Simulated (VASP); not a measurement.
Wanted: the native input for a VASP 6.6.1 run.

```yaml
Task: relaxation of cell and atoms
Functional: PBE
Potentials_or_basis: VASP PAW PBE potentials, release 64 (Si, C)
Cutoff: 600 eV
k_mesh: 12 × 12 × 10
Occupations: gaussian, width 0.1 eV
Spin: no spin polarisation
Dipole_correction: no
Further_INCAR_settings: ALGO = Normal; EDIFF = 1e-07; IBRION = 2; EDIFFG = -0.01; NSW = 100; ISIF = 3
```

The structure of Si5C lies in POSCAR:

```
Si5C
1.0
    4.5279140894      0.0000000000      0.0000000000
   -2.2639570447      3.9212886276      0.0000000000
    0.0000000000      0.0000000000      4.3342855996
Si C
5 1
Direct
    0.6768437647      0.0000000000      0.0000000000
    0.3231562353      0.3231562353      0.0000000000
    0.0000000000      0.6768437647      0.0000000000
    0.6666666667      0.3333333333      0.5000000000
    0.3333333333      0.6666666667      0.5000000000
    0.0000000000      0.0000000000      0.5000000000
```

One way to write it, as run:

INCAR

```
SYSTEM = Si5C
PREC = Accurate
ENCUT = 600
EDIFF = 1E-7
ISMEAR = 0
SIGMA = 0.1
LREAL = .FALSE.
LASPH = .TRUE.
NELM = 80
ALGO = Normal
ISIF = 3
LWAVE = .FALSE.
LCHARG = .FALSE.
GGA = PE
IBRION = 2
NSW = 100
EDIFFG = -0.01
```

KPOINTS

```
regular mesh
0
G
  12 12 10
  0 0 0
```

Potentials or basis: VASP PAW PBE potentials, release 64 (Si, C).

Command:

```sh
$ cat potpaw_PBE.64/Si/POTCAR potpaw_PBE.64/C/POTCAR > POTCAR
$ mpirun -np 1 vasp_std > vasp.out
```

Results of the run:

| Item | Value |
| --- | --- |
| Relaxed volume | 12.90 Å³/atom |
| Relaxed cell | a = 4.444 Å, b = 4.444 Å, c = 4.523 Å, α = 90.00°, β = 90.00°, γ = 120.00° |
| Space group after relaxing (to 0.1 Å) | P-62m (No. 189) |
| Energy gained by relaxing | 5.1 meV/atom |
| Ionic steps | 19 |
| Pressure after relaxing | 0.0 GPa |
| Band gap on the k mesh | zero (bands 12 and 13 overlap by 5.03 eV) |

Wall time 11 min on 1 thread of Intel(R) Xeon(R) 6975P-C (Granite Rapids) (shared host), peak memory 0.3 GiB.
